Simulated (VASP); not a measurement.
# Se (R-3) in VASP: notebook

The runs below take Se through single point, relaxation of cell and atoms, with RPBE.

Program: VASP 6.6.1. These are calculated values, not measurements. Logs are shortened: lines on timing, memory, paths and dates and some standing lists are left out, and cuts for length are marked.

### 1 The cell of the first run

The structure is trigonal, space group R-3 (No. 148). Conventional cell: a = 13.284 Å, b = 13.284 Å, c = 6.677 Å, α = 90.00°, β = 90.00°, γ = 120.00°. Within 3.1 Å of Se (site symmetry 1) lie 2 Se at 2.38 Å.

### 2 Single point, RPBE

The input, INCAR:

```
PREC     = Accurate       # precision mode
ENCUT    = 520            # plane-wave cutoff, eV
EDIFF    = 1E-6           # SCF threshold, eV
ISMEAR   = -1             # smearing method
SIGMA    = 0.05           # smearing width, eV
LREAL    = F              # projectors in reciprocal space
LASPH    = T              # aspherical terms in the spheres
NELM     = 60             # most SCF steps
ALGO     = Normal         # electronic algorithm
ISIF     = 2              # what is computed and relaxed
LWAVE    = F              # write WAVECAR
LCHARG   = T              # write CHGCAR
GGA      = RP             # functional
LELF     = T              # ELF
LVHAR    = T            
NBANDS   = 27             # bands
```

The input, KPOINTS:

```
Automatic mesh
0
Gamma
  4 4 4
```

The input, POSCAR:

```
Se
1.0
    6.6420688013      3.8348002104      2.2257372327
   -6.6420688013      3.8348002104      2.2257372327
    0.0000000000     -7.6696004209      2.2257372325
Se
6
Direct
    0.2200922880      0.1115375899      0.9035493754
    0.9035493754      0.2200922880      0.1115375899
    0.1115375899      0.9035493754      0.2200922880
    0.7799077120      0.8884624101      0.0964506246
    0.0964506246      0.7799077120      0.8884624101
    0.8884624101      0.0964506246      0.7799077120
```

Potentials or basis: VASP PAW PBE potentials, release 64 (Se).

Command:

```
> cat potpaw_PBE.64/Se/POTCAR > POTCAR
> mpirun -np 1 vasp_std > vasp.out
```

OUTCAR:

```text
PREC = Accurate
   ENCUT = 520
   EDIFF = 1E-6
   ISMEAR = -1
   LREAL = F
   LASPH = T
   NELM = 60
   ISIF = 2
   GGA = RP

 ion  position               nearest neighbor table
   1  0.220  0.112  0.904-   6 2.38   5 2.38
   2  0.904  0.220  0.112-   4 2.38   6 2.38
   3  0.112  0.904  0.220-   4 2.38   5 2.38
   4  0.780  0.888  0.096-   3 2.38   2 2.38
   5  0.096  0.780  0.888-   1 2.38   3 2.38
   6  0.888  0.096  0.780-   1 2.38   2 2.38

  LATTYP: Found a trigonal (rhomboedric) cell.
 ALAT       =     7.9860301054
 COS(alpha) =    -0.3834862569

  Lattice vectors:

 A1 = (   6.6420688013,   3.8348002104,   2.2257372327)
 A2 = (  -6.6420688013,   3.8348002104,   2.2257372327)
 A3 = (   0.0000000000,  -7.6696004209,   2.2257372325)

Analysis of symmetry for initial positions (statically):
=====================================================================
 Subroutine PRICEL returns:
 Original cell was already a primitive cell.

 Routine SETGRP: Setting up the symmetry group for a
 trigonal (rhombohedral) supercell.

 Subroutine GETGRP returns: Found  6 space group operations
 (whereof  6 operations were pure point group operations)
 out of a pool of 12 trial point group operations.

The static configuration has the point symmetry S_6 .

Analysis of symmetry for dynamics (positions and initial velocities):
=====================================================================
 Subroutine PRICEL returns:
 Original cell was already a primitive cell.

 Routine SETGRP: Setting up the symmetry group for a
 trigonal (rhombohedral) supercell.

 Subroutine GETGRP returns: Found  6 space group operations
 (whereof  6 operations were pure point group operations)
 out of a pool of 12 trial point group operations.

The dynamic configuration has the point symmetry S_6 .

 Subroutine INISYM returns: Found  6 space group operations
 (whereof  6 operations are pure point group operations),
 and found     1 'primitive' translations

----------------------------------------------------------------------------------------

                                     Primitive cell

  volume of cell :     340.1506

  direct lattice vectors                    reciprocal lattice vectors
     6.642068801  3.834800210  2.225737233     0.075277751  0.043461630  0.149763111
    -6.642068801  3.834800210  2.225737233    -0.075277751  0.043461630  0.149763111
     0.000000000 -7.669600421  2.225737233     0.000000000 -0.086923259  0.149763111

  length of vectors
     7.986030105  7.986030105  7.986030105     0.173160742  0.173160742  0.173160742

  position of ions in fractional coordinates (direct lattice)
     0.220092288  0.111537590  0.903549375
     0.903549375  0.220092288  0.111537590
     0.111537590  0.903549375  0.220092288
     0.779907712  0.888462410  0.096450625
     0.096450625  0.779907712  0.888462410
     0.888462410  0.096450625  0.779907712

  ion indices of the primitive-cell ions
   primitive index   ion index
                 1           1
                 2           2
                 3           3
                 4           4
                 5           5
                 6           6

----------------------------------------------------------------------------------------

 KPOINTS: Automatic mesh

Automatic generation of k-mesh.
 Grid dimensions read from file:
 generate k-points for:    4    4    4

 Generating k-lattice:

  Cartesian coordinates                     Fractional coordinates (reciprocal lattice)
     0.018819438  0.010865407  0.037440778     0.250000000  0.000000000  0.000000000
    -0.018819438  0.010865407  0.037440778     0.000000000  0.250000000  0.000000000
     0.000000000 -0.021730815  0.037440778     0.000000000  0.000000000  0.250000000

  Length of vectors
     0.043290186  0.043290186  0.043290186

  Shift w.r.t. Gamma in fractional coordinates (k-lattice)
     0.000000000  0.000000000  0.000000000

 Subroutine IBZKPT returns following result:
 ===========================================

 Found     14 irreducible k-points:

[... 45 lines left out ...]
 fundamental gap:      2.0098784829
 Fermi energy:        -0.9729968082

 k-point     1 :       0.0000    0.0000    0.0000
  band No.  band energies     occupation
      1     -16.6635      2.00000
      2     -15.5002      2.00000
      3     -15.5002      2.00000
      4     -13.0435      2.00000
      5     -13.0435      2.00000
      6     -11.4043      2.00000
[... 19 lines left out ...]
     26       4.7621      0.00000
     27       4.7621      0.00000

 k-point     2 :       0.2500    0.0000    0.0000
  band No.  band energies     occupation
      1     -16.6588      2.00000
      2     -15.5084      2.00000
      3     -15.5002      2.00000
      4     -13.0490      2.00000
      5     -13.0352      2.00000
      6     -11.4014      2.00000
[... 19 lines left out ...]
     26       4.3660      0.00000
     27       4.6849      0.00000

 k-point     3 :       0.5000    0.0000    0.0000
  band No.  band energies     occupation
      1     -16.6541      2.00000
      2     -15.5166      2.00000
      3     -15.5003      2.00000
      4     -13.0544      2.00000
      5     -13.0268      2.00000
      6     -11.3986      2.00000
[... 19 lines left out ...]
     26       4.0820      0.00000
     27       4.7270      0.00000

 k-point     4 :       0.2500    0.2500    0.0000
  band No.  band energies     occupation
      1     -16.6541      2.00000
      2     -15.5125      2.00000
      3     -15.5044      2.00000
      4     -13.0475      2.00000
      5     -13.0337      2.00000
      6     -11.3985      2.00000
[... 19 lines left out ...]
     26       4.2751      0.00000
     27       4.5880      0.00000
[... 216 lines left out ...]
      4     -13.0516      2.00000
      5     -13.0366      2.00000
      6     -11.3662      2.00000
[... 19 lines left out ...]
     26       4.3784      0.00000
     27       4.7456      0.00000

 k-point    13 :      -0.2500    0.5000    0.2500
  band No.  band energies     occupation
      1     -16.6479      2.00000
      2     -15.5182      2.00000
      3     -15.5100      2.00000
      4     -13.0506      2.00000
      5     -13.0369      2.00000
      6     -11.3770      2.00000
[... 19 lines left out ...]
     26       4.2428      0.00000
     27       4.6736      0.00000

 k-point    14 :       0.5000    0.5000    0.5000
  band No.  band energies     occupation
      1     -16.6417      2.00000
      2     -15.5198      2.00000
      3     -15.5198      2.00000
      4     -13.0468      2.00000
      5     -13.0468      2.00000
      6     -11.3557      2.00000
[... 19 lines left out ...]
     26       4.7872      0.00000
     27       4.7874      0.00000

------------------------ aborting loop because EDIFF is reached ----------------------------------------

  FORCE on cell =-STRESS in cart. coord.  units (eV):
  Direction    XX          YY          ZZ          XY          YZ          ZX
  --------------------------------------------------------------------------------------
  -------------------------------------------------------------------------------------
  Total        0.0056988      0.0056988      0.0848697      0.0000001     -0.0000000     -0.0000000
  in kB        0.0268423      0.0268423      0.3997535      0.0000004     -0.0000000     -0.0000000
  external PRESSURE =       0.1511461 kB  Pullay stress =       0.0000000 kB

 VOLUME and BASIS-vectors are now :
 -----------------------------------------------------------------------------
  energy-cutoff  :      520.00
  volume of cell :      340.15
      direct lattice vectors                 reciprocal lattice vectors
     6.642068801  3.834800210  2.225737233     0.075277751  0.043461630  0.149763111
    -6.642068801  3.834800210  2.225737233    -0.075277751  0.043461630  0.149763111
     0.000000000 -7.669600421  2.225737233     0.000000000 -0.086923259  0.149763111

 POSITION                                       TOTAL-FORCE (eV/Angst)
 -----------------------------------------------------------------------------------
      0.72103     -5.65813      2.74918         0.003102      0.006014      0.015628
      4.53957      3.45349      2.74918        -0.006759     -0.000320      0.015628
     -5.26060      2.20464      2.74918         0.003657     -0.005694      0.015628
     -0.72103      5.65813      3.92803        -0.003102     -0.006014     -0.015628
     -4.53957     -3.45349      3.92803         0.006759      0.000320     -0.015628
      5.26060     -2.20464      3.92803        -0.003657      0.005694     -0.015628
 -----------------------------------------------------------------------------------
    total drift:                                0.000000      0.000000      0.000000

  FREE ENERGIE OF THE ION-ELECTRON SYSTEM (eV)
  ---------------------------------------------------
  free  energy   TOTEN  =       -19.4955922686 eV

  energy  without entropy=      -19.4955922654  energy(sigma->0) =      -19.49559227
```

It took 88 s on 1 thread of Intel Xeon 6975P-C (Granite Rapids), shared host; peak memory 0.52 GiB.

What came out:

```yaml
Free_energy: -19.4956 eV
Pressure: 0.0 GPa
Largest_force: 0.017 eV/Å
Band_gap_on_the_k_mesh: 2.01 eV (least direct gap 2.09 eV)
```

Forces in eV/Å, atoms in the order of the input:
```
Se   0.003  0.006  0.016
Se  -0.007  0.000  0.016
Se   0.004 -0.006  0.016
Se  -0.003 -0.006 -0.016
Se   0.007  0.000 -0.016
Se  -0.004  0.006 -0.016
```

Caveat: this functional lacks dispersion, which holds the molecules together, so the pressure and a relaxed volume are unreliable; the PAW data sets were made with another functional, which shifts forces and pressure a little; this functional lacks dispersion, which binds layers or chains, so the pressure and a relaxed spacing across them are unreliable.

### 3 Relaxation of cell and atoms, RPBE

This run uses another cell than the first one, of 27.51 Å³/atom.

The input, INCAR:

```
SYSTEM = Se
PREC     = Accurate       ! precision mode
ENCUT    = 600            ! plane-wave cutoff, eV
EDIFF    = 1E-6           ! SCF threshold, eV
ISMEAR   = -1             ! smearing method
SIGMA    = 0.05           ! smearing width, eV
LREAL    = .False.        ! projectors in reciprocal space
LASPH    = .True.         ! aspherical terms in the spheres
NELM     = 60             ! most SCF steps
ALGO     = Normal         ! electronic algorithm
ISIF     = 3              ! what is computed and relaxed
LWAVE    = .False.        ! write WAVECAR
LCHARG   = .False.        ! write CHGCAR
GGA      = RP             ! functional
IBRION   = 2              ! ionic algorithm
NSW      = 80             ! ionic steps
EDIFFG   = -0.01          ! ionic threshold
```

The input, KPOINTS:

```
regular mesh
0
Gamma
  4 4 4
  0 0 0
```

The input, POSCAR:

```
Se
1.0
    5.6809998619      3.2799267995      1.4763300000
   -5.6809998619      3.2799267995      1.4763300000
    0.0000000000     -6.5598535991      1.4763300000
Se
6
Direct
    0.2806600000      0.1625100000      0.9181800000
    0.9181800000      0.2806600000      0.1625100000
    0.1625100000      0.9181800000      0.2806600000
    0.7193400000      0.8374900000      0.0818200000
    0.0818200000      0.7193400000      0.8374900000
    0.8374900000      0.0818200000      0.7193400000
```

Potentials or basis: VASP PAW PBE potentials, release 64 (Se).

Command:

```
> cat potpaw_PBE.64/Se/POTCAR > POTCAR
> mpirun -np 1 vasp_std > vasp.out
```

Wall time 19 min (1 thread of Intel Xeon 6975P-C (Granite Rapids), shared host); peak memory 0.42 GiB.

It converged, with:

- Free energy: -19.4854 eV
- Relaxed volume: 54.90 Å³/atom
- Relaxed cell: a = 7.744 Å, b = 7.744 Å, c = 7.744 Å, α = 111.41°, β = 111.41°, γ = 111.41°
- Space group after relaxing (to 0.1 Å): R-3 (No. 148)
- Energy gained by relaxing: 121.1 meV/atom
- Ionic steps: 38
- Pressure after relaxing: 0.0 GPa
- Largest force after relaxing: 0.008 eV/Å
- Band gap on the k mesh: 2.02 eV (least direct gap 2.12 eV)

Forces in eV/Å, atoms in the order of the input:
```
Se  -0.004 -0.003 -0.006
Se   0.004 -0.002 -0.006
Se   0.000  0.005 -0.006
Se   0.004  0.003  0.006
Se  -0.004  0.002  0.006
Se   0.000 -0.005  0.006
```

The path:
| step | energy change (eV) | largest force (eV/Å) | pressure (GPa) | volume (Å³) |
| --- | --- | --- | --- | --- |
| 1 | 0.0000 | 0.4958 | 4.54 | 165.05 |
| 2 | -0.0632 | 0.9340 | -2.05 | 184.39 |
| 3 | -0.1564 | 0.3879 | 0.45 | 175.43 |
| 4 | -0.2144 | 0.3578 | 0.40 | 179.38 |
| 5 | -0.3608 | 0.2271 | 0.46 | 191.45 |
| 6 | -0.5330 | 0.2329 | 1.11 | 216.69 |
| 7 | -0.2115 | 1.8035 | 3.49 | 271.71 |
| 8 | -0.4907 | 0.8499 | 2.24 | 232.63 |
| 9 | -0.5102 | 0.7989 | 2.03 | 235.64 |
| 10 | -0.5585 | 0.6580 | 1.47 | 244.80 |
| 11 | -0.6151 | 0.4375 | 0.55 | 263.72 |
| 12 | -0.6075 | 0.3918 | -0.68 | 304.03 |
| 13 | -0.6260 | 0.3487 | -0.16 | 285.17 |
| 14 | -0.6374 | 0.3266 | -0.15 | 286.27 |
| 15 | -0.6674 | 0.2588 | -0.13 | 289.56 |
| 16 | -0.7076 | 0.1216 | -0.11 | 296.06 |
| 17 | -0.6990 | 0.2703 | -0.13 | 308.81 |
| 18 | -0.7191 | 0.0965 | -0.12 | 301.31 |
| 19 | -0.7191 | 0.1008 | -0.12 | 301.63 |
| 20 | -0.7201 | 0.0224 | 0.12 | 300.69 |
| 21 | -0.7203 | 0.0226 | 0.05 | 300.95 |
| 22 | -0.7206 | 0.0182 | 0.05 | 301.37 |
| 23 | -0.7212 | 0.0119 | 0.05 | 302.63 |
| 24 | -0.7217 | 0.0352 | 0.05 | 305.16 |
| 25 | -0.7219 | 0.0328 | 0.02 | 305.90 |
| 26 | -0.7225 | 0.0453 | -0.05 | 308.10 |
| 27 | -0.7222 | 0.1018 | -0.19 | 312.54 |
| 28 | -0.7226 | 0.0628 | -0.10 | 309.63 |
| 29 | -0.7227 | 0.0613 | -0.09 | 309.93 |
| 30 | -0.7232 | 0.0570 | -0.09 | 310.83 |
| 31 | -0.7241 | 0.0480 | -0.07 | 312.64 |
| 32 | -0.7254 | 0.0293 | -0.04 | 316.26 |
| 33 | -0.7265 | 0.0142 | 0.03 | 323.58 |
| 34 | -0.7265 | 0.0122 | 0.03 | 323.19 |
| 35 | -0.7266 | 0.0132 | 0.01 | 324.52 |
| 36 | -0.7267 | 0.0240 | -0.02 | 326.23 |
| 37 | -0.7268 | 0.0183 | -0.02 | 327.32 |
| 38 | -0.7268 | 0.0080 | -0.01 | 329.37 |

Final structure:
```
Se
1.0
     6.39811    3.69395    2.32270
    -6.39811    3.69395    2.32270
     0.00000   -7.38790    2.32270
Se
6
Cartesian
  0.7417 -5.3837 2.8484
  4.2916 3.3342 2.8484
  -5.0333 2.0495 2.8484
  -0.7417 5.3837 4.1197
  -4.2916 -3.3342 4.1197
  5.0333 -2.0495 4.1197
```

Levels at points of the mesh, in eV from the valence-band top:
| k point | band 14 | band 15 | band 16 | band 17 | band 18 | band 19 | band 20 | band 21 | band 22 |
| --- | --- | --- | --- | --- | --- | --- | --- | --- | --- |
| (0.00, 0.00, 0.00) | -0.48 | -0.48 | -0.33 | -0.33 | -0.08 | 2.12 | 2.12 | 2.76 | 3.29 |
| (0.50, 0.00, 0.00) | -0.68 | -0.45 | -0.42 | -0.34 | 0.00 | 2.12 | 2.34 | 2.65 | 3.27 |
| (0.50, 0.50, 0.00) | -0.74 | -0.56 | -0.44 | -0.36 | -0.10 | 2.02 | 2.41 | 2.74 | 3.03 |
| (0.50, 0.50, 0.50) | -0.74 | -0.74 | -0.41 | -0.41 | -0.10 | 2.07 | 2.07 | 3.08 | 3.24 |

Caveat: the volume moved by over 15 % at a fixed basis, so the end points are rough; this functional lacks dispersion, which holds the molecules together, so the pressure and a relaxed volume are unreliable; the PAW data sets were made with another functional, which shifts forces and pressure a little; this functional lacks dispersion, which binds layers or chains, so the pressure and a relaxed spacing across them are unreliable.

### 4 Single point, RPBE

The input, INCAR:

```
  PREC = Accurate
  ENCUT = 520
  EDIFF = 1E-6
  ISMEAR = -1
  SIGMA = 0.05
  LREAL = F
  LASPH = T
  NELM = 60
  ALGO = Normal
  ISIF = 2
  LWAVE = F
  LCHARG = T
  GGA = RP
  LELF = T
  LVHAR = T
  NBANDS = 27
```

The input, KPOINTS:

```
regular mesh
0
Gamma
  5 5 5
```

The input, POSCAR:

```
Se
1.0
    6.6420688013      3.8348002104      2.2257372327
   -6.6420688013      3.8348002104      2.2257372327
    0.0000000000     -7.6696004209      2.2257372325
Se
6
Direct
    0.2200922880      0.1115375899      0.9035493754
    0.9035493754      0.2200922880      0.1115375899
    0.1115375899      0.9035493754      0.2200922880
    0.7799077120      0.8884624101      0.0964506246
    0.0964506246      0.7799077120      0.8884624101
    0.8884624101      0.0964506246      0.7799077120
```

Command:

```
> cat potpaw_PBE.64/Se/POTCAR > POTCAR
> mpirun -np 1 vasp_std > vasp.out
```

Wall time 2.2 min (1 thread of Intel Xeon 6975P-C (Granite Rapids), shared host); peak memory 0.54 GiB.

It converged, with:

| Quantity | Value |
| --- | --- |
| Free energy | -19.4956 eV |
| Pressure | 0.0 GPa |
| Largest force | 0.017 eV/Å |
| Band gap on the k mesh | 2.00 eV (least direct gap 2.07 eV) |

Forces on the atoms (eV/Å):
```
Se   0.003  0.006  0.016
Se  -0.007  0.000  0.016
Se   0.004 -0.006  0.016
Se  -0.003 -0.006 -0.016
Se   0.007  0.000 -0.016
Se  -0.004  0.006 -0.016
```

Levels at points of the mesh, in eV from the valence-band top:
```csv
k point,band 16,band 17,band 18,band 19,band 20,band 21
"(0.00, 0.00, 0.00)",-0.34,-0.34,-0.10,2.10,2.10,2.76
```

Caveat: this functional lacks dispersion, which holds the molecules together, so the pressure and a relaxed volume are unreliable; the PAW data sets were made with another functional, which shifts forces and pressure a little; this functional lacks dispersion, which binds layers or chains, so the pressure and a relaxed spacing across them are unreliable.

### 5 The runs side by side

```csv
task,cell,k mesh,cutoff (eV),gap on the mesh (eV),pressure (GPa),largest force (eV/Å)
single point,"a = 7.986 Å, angles 112.5°, 6 atoms, atomic positions A",4 × 4 × 4,520,2.01,0.0,0.02
relaxation of cell and atoms,"relaxed from a = 6.724 Å, angles 115.3°, 6 atoms, atomic positions B",4 × 4 × 4,600,2.02,0.0,0.01
single point,"a = 7.986 Å, angles 112.5°, 6 atoms, atomic positions A",5 × 5 × 5,520,2.00,0.0,0.02
```

Alike in all rows: level RPBE; potentials or basis VASP PAW PBE potentials, release 64 (Se); no spin polarisation; smearing fermi-dirac 0.05 eV.

Caveats: this functional lacks dispersion, which holds the molecules together, so the pressure and a relaxed volume are unreliable; the PAW data sets were made with another functional, which shifts forces and pressure a little; this functional lacks dispersion, which binds layers or chains, so the pressure and a relaxed spacing across them are unreliable; the volume moved by over 15 % at a fixed basis, so the end points are rough (at least some runs).

Absolute energies hang on the potentials; compare differences alone.
